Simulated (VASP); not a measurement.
# Mg3BiSb (Cm) in VASP: notebook, part 3 of 3

VASP 6.6.1. Earlier steps stand in the parts before.

## (6) Relaxation of cell and atoms, PBEsol

Input file INCAR:

```
SYSTEM = Mg3BiSb
ALGO     = Normal         ! electronic algorithm
EDIFF    = 1E-7           ! SCF threshold, eV
EDIFFG   = -0.005         ! ionic threshold
ENCUT    = 600            ! plane-wave cutoff, eV
GGA      = PS             ! functional
IBRION   = 2              ! ionic algorithm
ISIF     = 3              ! what is computed and relaxed
ISMEAR   = 0              ! smearing method
KPAR     = 4            
LASPH    = .True.         ! aspherical terms in the spheres
LCHARG   = .False.        ! write CHGCAR
LREAL    = Auto         
LWAVE    = .False.        ! write WAVECAR
NELM     = 80             ! most SCF steps
NSW      = 100            ! ionic steps
PREC     = Accurate       ! precision mode
SIGMA    = 0.01           ! smearing width, eV
```

Input file KPOINTS:

```
k-points
0
Gamma
  6 6 6
  0 0 0
```

Input file POSCAR:

```
Mg3BiSb
1.0
    0.0000000000      0.0029780134      7.2543214895
    6.8920307323      3.9949397920      0.0016313003
   -6.8920307323      3.9949397920      0.0016313003
Mg Bi Sb
9 3 3
Direct
    0.6320425199      0.3338347610      0.3374055254
    0.6320425199      0.6707388587      0.0005014276
    0.6318491330     -0.0034925795      0.6631740872
    0.3716965258      0.3292422065      0.9959088731
    0.3706317862      0.6700493837      0.6667551748
    0.3706317862      0.0000885082      0.3367160504
   -0.0015430031     -0.0105262333     -0.0101663083
   -0.0015430031      0.3231670251      0.6561404334
   -0.0013803152      0.6868359129      0.3535025796
    0.2170054251      0.3339180891      0.3318671873
    0.2170054251      0.6652005206      0.0005847558
    0.7850863126      0.3339448728      1.0006115395
    0.2277171489      0.0012106460      0.6678773126
    0.7743788693      0.6658219209      0.6666327740
    0.7743788693     -0.0000338926      0.3324885876
```

Potentials or basis: VASP PAW PBE potentials, release 64 (Mg, Bi_d, Sb).

Launch:

```sh
$ cat potpaw_PBE.64/Mg/POTCAR potpaw_PBE.64/Bi_d/POTCAR potpaw_PBE.64/Sb/POTCAR > POTCAR
$ mpirun -np 4 vasp_std > vasp.out
```

It took 45 min on 4 MPI ranks of Intel Xeon 6975P-C (Granite Rapids), shared host; peak memory 1.3 GiB.

The run converged. Its results:

| Item | Value |
| --- | --- |
| Free energy | -46.7254 eV |
| Relaxed volume | 26.66 Å³/atom |
| Relaxed cell | a = 7.270 Å, b = 7.967 Å, c = 7.967 Å, α = 119.93°, β = 89.98°, γ = 89.98° |
| Space group after relaxing (to 0.1 Å) | Cm (No. 8) |
| Energy gained by relaxing | 0.2 meV/atom |
| Ionic steps | 12 |
| Pressure after relaxing | 0.0 GPa |
| Largest force after relaxing | 0.005 eV/Å |
| Band gap on the k mesh | 0.06 eV (least direct gap 0.20 eV) |

Forces in eV/Å, atoms in the order of the input:
```
Mg  -0.004  0.000  0.001
Mg   0.004  0.000  0.001
Mg   0.000 -0.003  0.001
Mg   0.000  0.001 -0.002
Mg   0.002  0.001  0.000
Mg  -0.002  0.001  0.000
Mg   0.001  0.001  0.001
Mg  -0.001  0.001  0.001
Mg   0.000 -0.002  0.000
Bi  -0.002  0.000 -0.001
Bi   0.002  0.000 -0.001
Bi   0.000  0.001 -0.002
Sb   0.000 -0.004 -0.002
Sb   0.001  0.002  0.001
Sb  -0.001  0.002  0.001
```

Step by step:
| step | energy change (eV) | largest force (eV/Å) | pressure (GPa) | volume (Å³) |
| --- | --- | --- | --- | --- |
| 1 | 0.0000 | 0.0522 | 0.06 | 399.47 |
| 2 | -0.0012 | 0.0369 | -0.01 | 400.06 |
| 3 | -0.0016 | 0.0244 | -0.09 | 400.78 |
| 4 | -0.0016 | 0.0266 | -0.08 | 400.65 |
| 5 | -0.0021 | 0.0211 | -0.01 | 400.01 |
| 6 | -0.0022 | 0.0203 | 0.02 | 399.79 |
| 7 | -0.0023 | 0.0158 | 0.01 | 399.90 |
| 8 | -0.0024 | 0.0103 | -0.01 | 400.04 |
| 9 | -0.0024 | 0.0062 | 0.00 | 399.97 |
| 10 | -0.0025 | 0.0064 | 0.00 | 399.93 |
| 11 | -0.0025 | 0.0068 | 0.00 | 399.92 |
| 12 | -0.0025 | 0.0048 | 0.00 | 399.93 |

Final structure:
```yaml
crystal:
  lattice:
    - [0.00000, 0.00312, 7.27001]
    - [6.89708, 3.98803, 0.00171]
    - [-6.89708, 3.98803, 0.00171]
  atoms:
    - { symbol: Mg, position: [0.63117, 0.33342, 0.33633] }
    - { symbol: Mg, position: [0.63117, 0.66966, 0.00008] }
    - { symbol: Mg, position: [0.63175, 0.99747, 0.66413] }
    - { symbol: Mg, position: [0.37297, 0.33001, 0.99668] }
    - { symbol: Mg, position: [0.37073, 0.66925, 0.66697] }
    - { symbol: Mg, position: [0.37073, 0.00030, 0.33592] }
    - { symbol: Mg, position: [0.99822, 0.99096, 0.99032] }
    - { symbol: Mg, position: [0.99822, 0.32365, 0.65763] }
    - { symbol: Mg, position: [0.99828, 0.68518, 0.35185] }
    - { symbol: Bi, position: [0.21753, 0.33409, 0.33240] }
    - { symbol: Bi, position: [0.21753, 0.66574, 0.00076] }
    - { symbol: Bi, position: [0.78497, 0.33385, 0.00052] }
    - { symbol: Sb, position: [0.22744, 0.00101, 0.66768] }
    - { symbol: Sb, position: [0.77466, 0.66587, 0.66620] }
    - { symbol: Sb, position: [0.77466, 0.99953, 0.33254] }
```

Levels at points of the mesh, in eV from the valence-band top:
| k point | band 35 | band 36 | band 37 | band 38 | band 39 | band 40 | band 41 | band 42 | band 43 | band 44 |
| --- | --- | --- | --- | --- | --- | --- | --- | --- | --- | --- |
| (0.00, 0.00, 0.00) | -1.09 | -1.09 | -0.36 | -0.34 | 0.00 | 0.20 | 0.21 | 0.47 | 0.97 | 3.04 |
| (0.50, 0.00, 0.00) | -0.91 | -0.78 | -0.76 | -0.65 | -0.65 | 1.36 | 1.42 | 1.51 | 1.65 | 1.66 |
| (0.00, 0.50, 0.00) | -1.21 | -1.12 | -0.97 | -0.84 | -0.78 | 0.26 | 1.58 | 1.58 | 1.73 | 2.11 |
| (0.50, 0.50, 0.00) | -1.62 | -1.58 | -1.53 | -1.49 | -1.43 | 0.41 | 1.08 | 1.62 | 1.64 | 1.67 |
| (0.00, 0.50, 0.50) | -1.14 | -1.14 | -0.88 | -0.88 | -0.83 | 0.27 | 1.57 | 1.58 | 1.73 | 2.13 |
| (0.50, 0.50, 0.50) | -1.60 | -1.59 | -1.55 | -1.51 | -1.43 | 0.42 | 1.07 | 1.60 | 1.61 | 1.68 |

Caveat: the PAW data sets were made with another functional, which shifts forces and pressure a little; spin-orbit coupling is left out, which moves the levels of the heavy elements. A k mesh can miss the band edges.

## (7) Single point, PBEsol, non-collinear spin, zero start, spin-orbit coupling

Input file INCAR:

```
PREC = Accurate
ENCUT = 520
EDIFF = 1E-6
ISMEAR = 0
SIGMA = 0.01
LREAL = Auto
LASPH = True
NELM = 150
ALGO = Normal
ISIF = 2
LWAVE = False
LCHARG = True
MAGMOM = 0 0 0 0 0 0 0 0 0 0 0 0 0 0 0 0 0 0 0 0 0 0 0 0 0 0 0 0 0 0 0 0 0 0 0 0 0 0 0 0 0 0 0 0 0
LORBIT = 11
LSORBIT = True
GGA_COMPAT = False
LORBMOM = True
GGA = PS
LVHAR = True
NBANDS = 103
KPAR = 4
```

Input file KPOINTS:

```
regular mesh
0
Gamma
  6 6 6
```

Input file POSCAR:

```
Mg3BiSb
1.0
    0.0000000000      0.0026569319      7.2682503122
    6.8988701977      3.9881547663      0.0014603990
   -6.8988701977      3.9881547663      0.0014603990
Mg Bi Sb
9 3 3
Direct
    0.6316219506      0.3333224939      0.3369042664
    0.6316219506      0.6702375997     -0.0000108394
    0.6316562972     -0.0029069598      0.6637597069
    0.3726385805      0.3296660343      0.9963327010
    0.3708444159      0.6696940213      0.6668243586
    0.3708444159      0.0001576919      0.3363606880
   -0.0016840760     -0.0091516223     -0.0101443529
   -0.0016840760      0.3231889804      0.6575150443
   -0.0018179341      0.6856140407      0.3522807073
    0.2175773647      0.3338712421      0.3324317563
    0.2175773647      0.6657650896      0.0005379087
    0.7847108178      0.3339122444      1.0005789110
    0.2274178976      0.0007677121      0.6674343788
    0.7743375152      0.6662034382      0.6663246602
    0.7743375152     -0.0003420064      0.3328701048
```

Potentials or basis: VASP PAW PBE potentials, release 64 (Mg, Bi_d, Sb).

Launch:

```sh
$ cat potpaw_PBE.64/Mg/POTCAR potpaw_PBE.64/Bi_d/POTCAR potpaw_PBE.64/Sb/POTCAR > POTCAR
$ mpirun -np 4 vasp_ncl > vasp.out
```

OUTCAR:

```text
PREC = Accurate
   ENCUT = 520
   EDIFF = 1E-6
   ISMEAR = 0
   LREAL = Auto
   LASPH = True
   NELM = 150
   ISIF = 2
   LORBIT = 11
   LSORBIT = True
   GGA = PS

 ion  position               nearest neighbor table
   1  0.632  0.333  0.337-  14 2.84  15 2.84  12 2.90  10 3.01   6 3.26   5 3.26   4 3.29
   2  0.632  0.670  1.000-  15 2.84  14 2.84  12 2.90  11 3.01   5 3.26   6 3.26   4 3.29
   3  0.632  0.997  0.664-  14 2.84  15 2.84  12 2.91  13 2.94   5 3.24   6 3.24   4 3.25   9 3.64

   4  0.373  0.330  0.996-  13 2.83  10 2.89  11 2.89  12 3.00   3 3.25   1 3.29   2 3.29
   5  0.371  0.670  0.667-  13 2.83  10 2.90  11 2.90  14 2.93   3 3.24   2 3.26   1 3.26
   6  0.371  0.000  0.336-  13 2.83  11 2.90  10 2.90  15 2.93   3 3.24   1 3.26   2 3.26
   7  0.998  0.991  0.990-  14 3.06  11 3.08  13 3.10  12 3.11  15 3.15  10 3.17
   8  0.998  0.323  0.658-  15 3.06  10 3.08  13 3.10  12 3.11  14 3.15  11 3.17
   9  0.998  0.686  0.352-  13 3.02  15 3.05  14 3.05  11 3.16  10 3.16  12 3.21   3 3.64
  10  0.218  0.334  0.332-   4 2.89   5 2.90   6 2.90   1 3.01   8 3.08   9 3.16   7 3.17
  11  0.218  0.666  0.001-   4 2.89   6 2.90   5 2.90   2 3.01   7 3.08   9 3.16   8 3.17
  12  0.785  0.334  0.001-   2 2.90   1 2.90   3 2.91   4 3.00   8 3.11   7 3.11   9 3.21
  13  0.227  0.001  0.667-   4 2.83   5 2.83   6 2.83   3 2.94   9 3.02   7 3.10   8 3.10
  14  0.774  0.666  0.666-   1 2.84   2 2.84   3 2.84   5 2.93   9 3.05   7 3.06   8 3.15
  15  0.774  1.000  0.333-   2 2.84   1 2.84   3 2.84   6 2.93   9 3.05   8 3.06   7 3.15

  LATTYP: Found a base centered monoclinic cell.
 ALAT       =     7.9763100674
 B/A-ratio  =     1.7298400236
 C/A-ratio  =     0.9112297211
 COS(beta)  =    -0.0007317372

  Lattice vectors:

 A1 = (  -6.8988701977,  -3.9881547663,  -0.0014603990)
 A2 = (   6.8988701977,  -3.9881547663,  -0.0014603990)
 A3 = (   0.0000000000,   0.0026569319,   7.2682503122)

Analysis of symmetry for initial positions (statically):
=====================================================================
 Subroutine PRICEL returns:
 Original cell was already a primitive cell.

 Routine SETGRP: Setting up the symmetry group for a
 base centered monoclinic supercell.

 Subroutine GETGRP returns: Found  2 space group operations
 (whereof  1 operations were pure point group operations)
 out of a pool of  4 trial point group operations.

The static configuration has the point symmetry C_1 .
 The point group associated with its full space group is C_1h.

Analysis of symmetry for dynamics (positions and initial velocities):
[... 2856 lines left out ...]
     0.0000000     0.0000000     0.0000000     0.0000000     0.0000000     0.0000000     0.0000000
     0.0000000     0.0000000     0.0000000     0.0000000     0.0000000     0.0000000     0.0000000
     0.0000000     0.0000000     0.0000000     0.0000000     0.0000000     0.0000000     0.0000000

 total charge

# of ion       s       p       d       tot
------------------------------------------
    1        0.186   0.128   0.021   0.335
    2        0.186   0.128   0.021   0.335
    3        0.185   0.131   0.022   0.337
    4        0.189   0.128   0.021   0.337
    5        0.187   0.129   0.021   0.337
    6        0.187   0.129   0.021   0.337
    7        0.159   0.099   0.018   0.277
    8        0.159   0.099   0.018   0.277
    9        0.160   0.100   0.019   0.278
   10        1.437   1.705   9.886  13.028
   11        1.437   1.705   9.886  13.028
   12        1.438   1.701   9.885  13.024
   13        1.127   1.413   0.014   2.554
   14        1.127   1.408   0.013   2.548
   15        1.127   1.408   0.013   2.548
--------------------------------------------------
tot          9.291  10.411  29.879  49.581

 magnetization (x)

# of ion       s       p       d       tot
------------------------------------------
    1        0.000   0.000   0.000   0.000
    2        0.000   0.000   0.000   0.000
    3       -0.000  -0.000  -0.000  -0.000
    4       -0.000   0.000  -0.000   0.000
    5       -0.000   0.000   0.000   0.000
    6       -0.000   0.000   0.000   0.000
    7       -0.000  -0.000  -0.000  -0.000
    8       -0.000  -0.000  -0.000  -0.000
    9        0.000   0.000  -0.000   0.000
   10        0.000   0.000   0.000   0.000
   11        0.000   0.000   0.000   0.000
   12        0.000   0.000  -0.000   0.000
   13        0.000   0.000   0.000   0.000
   14        0.000  -0.000   0.000   0.000
   15        0.000  -0.000   0.000   0.000
--------------------------------------------------
tot          0.000   0.000   0.000   0.000

 magnetization (y)

# of ion       s       p       d       tot
------------------------------------------
    1        0.000   0.000   0.000   0.000
    2       -0.000  -0.000  -0.000  -0.000
    3        0.000   0.000   0.000   0.000
    4        0.000   0.000   0.000   0.000
    5       -0.000   0.000   0.000  -0.000
    6        0.000  -0.000  -0.000   0.000
    7        0.000   0.000  -0.000   0.000
    8       -0.000  -0.000   0.000  -0.000
    9        0.000   0.000   0.000   0.000
   10       -0.000  -0.000  -0.000  -0.000
   11        0.000   0.000   0.000   0.000
   12        0.000   0.000   0.000   0.000
   13        0.000   0.000   0.000   0.000
   14       -0.000   0.000   0.000   0.000
   15        0.000  -0.000  -0.000  -0.000
--------------------------------------------------
tot          0.000   0.000   0.000   0.000

 magnetization (z)

# of ion       s       p       d       tot
------------------------------------------
    1       -0.000   0.000   0.000   0.000
    2        0.000  -0.000  -0.000  -0.000
    3        0.000   0.000   0.000   0.000
    4        0.000   0.000   0.000   0.000
    5       -0.000  -0.000  -0.000  -0.000
    6        0.000   0.000   0.000   0.000
    7       -0.000  -0.000   0.000  -0.000
    8        0.000   0.000  -0.000   0.000
    9        0.000   0.000   0.000   0.000
   10        0.000   0.000   0.000   0.000
   11       -0.000  -0.000  -0.000  -0.000
   12        0.000   0.000   0.000   0.000
   13        0.000   0.000   0.000   0.000
   14        0.000   0.000  -0.000   0.000
   15       -0.000  -0.000   0.000  -0.000
--------------------------------------------------
tot          0.000   0.000   0.000   0.000
```

OSZICAR:

```text
N       E                     dE             d eps       ncg     rms          rms(c)
DAV:   1     0.637108925075E+03    0.63711E+03   -0.31735E+04 27988   0.133E+03
DAV:   2     0.250380626386E+02   -0.61207E+03   -0.58632E+03 28342   0.324E+02
DAV:   3    -0.473855335547E+02   -0.72424E+02   -0.70801E+02 32209   0.134E+02
DAV:   4    -0.507807408295E+02   -0.33952E+01   -0.33831E+01 30864   0.307E+01
DAV:   5    -0.509435576425E+02   -0.16282E+00   -0.16278E+00 36824   0.665E+00    0.732E+00
DAV:   6    -0.494848423326E+02    0.14587E+01   -0.18666E+00 29617   0.359E+00    0.418E+00
DAV:   7    -0.491335790635E+02    0.35126E+00   -0.97508E-01 30712   0.269E+00    0.252E+00
DAV:   8    -0.491262357976E+02    0.73433E-02   -0.56629E-02 35825   0.120E+00    0.126E+00
DAV:   9    -0.491195801957E+02    0.66556E-02   -0.21788E-02 29856   0.793E-01    0.180E-01
DAV:  10    -0.491193892203E+02    0.19098E-03   -0.20804E-03 30065   0.286E-01    0.100E-01
DAV:  11    -0.491193827701E+02    0.64502E-05   -0.18264E-04 36584   0.690E-02    0.640E-02
DAV:  12    -0.491193989821E+02   -0.16212E-04   -0.64937E-05 31072   0.342E-02    0.354E-02
DAV:  13    -0.491193970125E+02    0.19696E-05   -0.16570E-05 27048   0.144E-02    0.111E-02
DAV:  14    -0.491193973769E+02   -0.36445E-06   -0.54123E-06 26744   0.858E-03
   1 F= -.49119397E+02 E0= -.49119349E+02  d E =-.976371E-04  mag=     0.0000     0.0000    -0.0000
```

Run time: 60 min. Hardware: 4 MPI ranks of Intel Xeon 6975P-C (Granite Rapids), shared host; peak memory 5.5 GiB.

Results:

```yaml
Free_energy: -49.1194 eV
Pressure: 0.1 GPa
Largest_force: 0.034 eV/Å
Net_moment: 0.00 μB per cell
Valence_electrons_inside_the_program's_atomic_spheres: Mg 0.34, 0.28 (each value once); Bi 13.03, 13.02 (each value once); Sb 2.55
```

Forces in eV/Å, atoms in the order of the input:
```
Mg   0.011 -0.007  0.005
Mg  -0.011 -0.007  0.005
Mg   0.000  0.011  0.010
Mg   0.000  0.013 -0.008
Mg  -0.012 -0.008 -0.009
Mg   0.012 -0.008 -0.009
Mg  -0.002  0.000 -0.005
Mg   0.002  0.000 -0.005
Mg   0.000 -0.005 -0.006
Bi   0.006 -0.005 -0.005
Bi  -0.006 -0.005 -0.005
Bi   0.000  0.020  0.007
Sb   0.000  0.005 -0.033
Sb  -0.004 -0.003  0.028
Sb   0.004 -0.003  0.028
```

Moments on the atoms (μB; x, y, z):
```
Mg  0.00 0.00 0.00
Mg  0.00 0.00 0.00
Mg  0.00 0.00 0.00
Mg  0.00 0.00 0.00
Mg  0.00 0.00 0.00
Mg  0.00 0.00 0.00
Mg  0.00 0.00 0.00
Mg  0.00 0.00 0.00
Mg  0.00 0.00 0.00
Bi  0.00 0.00 0.00
Bi  0.00 0.00 0.00
Bi  0.00 0.00 0.00
Sb  0.00 0.00 0.00
Sb  0.00 0.00 0.00
Sb  0.00 0.00 0.00
```

Caveat: the PAW data sets were made with another functional, which shifts forces and pressure a little.

## (8) The runs side by side

```csv
task,level,spin,cell,k mesh,cutoff (eV),grid for exact exchange (PRECFOCK),share of exact exchange,screening parameter,gap on the mesh (eV),pressure (GPa),largest force (eV/Å)
single point,PBEsol,off,"a = 7.268, b = 7.969, c = 7.969 Å, angles 119.9, 90.0, 90.0°, 15 atoms, atomic positions A",6 × 6 × 6,520,-,-,-,0.06,0.0,0.02
single point,HSE06,off,"a = 7.268, b = 7.969, c = 7.969 Å, angles 119.9, 90.0, 90.0°, 15 atoms, atomic positions A",2 × 2 × 2,520,Fast,0.25,0.2079 1/Å,0.60,0.0,0.14
single point,r2SCAN,off,"a = 7.268, b = 7.969, c = 7.969 Å, angles 119.9, 90.0, 90.0°, 15 atoms, atomic positions A",6 × 6 × 6,520,-,-,-,0.45,0.4,0.20
relaxation of cell and atoms,PBEsol,off,"relaxed from a = 7.254, b = 7.966, c = 7.966 Å, angles 119.8, 90.0, 90.0°, 15 atoms, atomic positions B",6 × 6 × 6,600,-,-,-,0.06,0.0,-
single point,PBEsol,"non-collinear, zero start, SOC","a = 7.268, b = 7.969, c = 7.969 Å, angles 119.9, 90.0, 90.0°, 15 atoms, atomic positions A",6 × 6 × 6,520,-,-,-,-,0.1,0.03
```

Alike in all rows: potentials or basis VASP PAW PBE potentials, release 64 (Mg, Bi_d, Sb); smearing gaussian 0.01 eV.

Caveats: some runs use coarse meshes; the PAW data sets were made with another functional, which shifts forces and pressure a little; spin-orbit coupling is left out, which moves the levels of the heavy elements (at least some runs).

Absolute energies hang on the potentials; compare differences alone.
